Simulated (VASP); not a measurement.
Wanted: the native input for a VASP 6.6.1 run.

| Quantity | Value |
| --- | --- |
| Task | single point |
| Functional | PBE |
| Potentials or basis | VASP PAW PBE potentials, release 64 (V_sv, N) |
| Cutoff | 520 eV |
| k mesh | 18 × 18 × 18 |
| Occupations | gaussian, width 0.1 eV |
| Spin | no spin polarisation |
| Dipole correction | no |
| Further INCAR settings | ALGO = Normal; EDIFF = 1e-06; NBANDS = 32 |

The structure of VN2 lies in POSCAR:

```
VN2
1.0
   -2.1507500000      2.1507500000      2.4913500000
    2.1507500000     -2.1507500000      2.4913500000
    2.1507500000      2.1507500000     -2.4913500000
V N
2 4
Direct
    0.2500000000      0.2500000000      0.0000000000
    0.7500000000      0.7500000000      0.0000000000
    0.1151000000      0.6151000000      0.7302000000
    0.6151000000      0.8849000000      0.5000000000
    0.8849000000      0.3849000000      0.2698000000
    0.3849000000      0.1151000000      0.5000000000
```

These files were run (other wordings do the same):

INCAR

```
SYSTEM = VN2
  ALGO = Normal
  EDIFF = 1E-6
  ENCUT = 520
  GGA = PE
  ISIF = 2
  ISMEAR = 0
  LASPH = .True.
  LCHARG = .True.
  LELF = .True.
  LREAL = .False.
  LVHAR = .True.
  LWAVE = .False.
  NBANDS = 32
  NELM = 80
  PREC = Accurate
  SIGMA = 0.1
```

KPOINTS

```
k-points
0
Gamma
  18 18 18
  0 0 0
```

Potentials or basis: VASP PAW PBE potentials, release 64 (V_sv, N).

Command:

```console
$ cat potpaw_PBE.64/V_sv/POTCAR potpaw_PBE.64/N/POTCAR > POTCAR
$ mpirun -np 1 vasp_std > vasp.out
```

Results of the run:

| Item | Value |
| --- | --- |
| Pressure | -0.3 GPa |
| Largest force | 0.370 eV/Å |
| Band gap on the k mesh | zero (bands 23 and 24 overlap by 0.36 eV) |

Caveat: the run has no spin polarisation.

Wall time 7.6 min on 1 thread of Intel(R) Xeon(R) Platinum 8488C (Sapphire Rapids), on a shared host, peak memory 0.6 GiB.
